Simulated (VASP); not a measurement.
Runs of VASP 6.6.1 on ZnS. The structure is that of space group F-43m (No. 216), or close to it. The cells are those of the table. 

```tsv
cell	gap on the mesh (eV)	pressure (GPa)
a = 3.773, b = 3.773, c = 3.803 Å, angles 60.3, 60.3, 90.0°, 2 atoms	2.76	(a)
a = 3.830, b = 3.830, c = 3.809 Å, angles 59.8, 59.8, 90.0°, 2 atoms	2.67	-0.2
a = 3.830, b = 3.830, c = 3.814 Å, angles 59.9, 59.9, 90.0°, 2 atoms	(b)	-0.4
a = 3.849, b = 3.849, c = 3.807 Å, angles 59.6, 59.6, 90.0°, 2 atoms	2.63	-0.6
a = 3.773, b = 3.773, c = 3.814 Å, angles 60.4, 60.4, 90.0°, 2 atoms	2.72	0.7
a = 3.734, b = 3.734, c = 3.796 Å, angles 60.5, 60.5, 90.0°, 2 atoms	(c)	2.4
a = 3.792, b = 3.792, c = 3.807 Å, angles 60.1, 60.1, 90.0°, 2 atoms	2.74	0.7
```

Alike in all rows: task single point; level r2SCAN; potentials or basis VASP PAW PBE potentials, release 64 (Zn, S); no spin polarisation; k mesh 8 × 8 × 8; cutoff (eV) 520; smearing gaussian 0.01 eV.

**Question.** Estimate the missing entries.

**Answer.** (a) 1.2; (b) 2.66; (c) 2.80.

Caveats: the PAW data sets were made with another functional, which shifts forces and pressure a little.

Time and hardware: 7 timed runs behind this (r2SCAN single point; inputs of 2 atoms) took 1.7 to 2.9 min of wall time each (median 2.3 min), on one MPI rank of AMD EPYC 7R13 (Zen 3). Launch command: `mpirun -np 1 vasp_std > vasp.out`. The hosts were shared with other jobs.
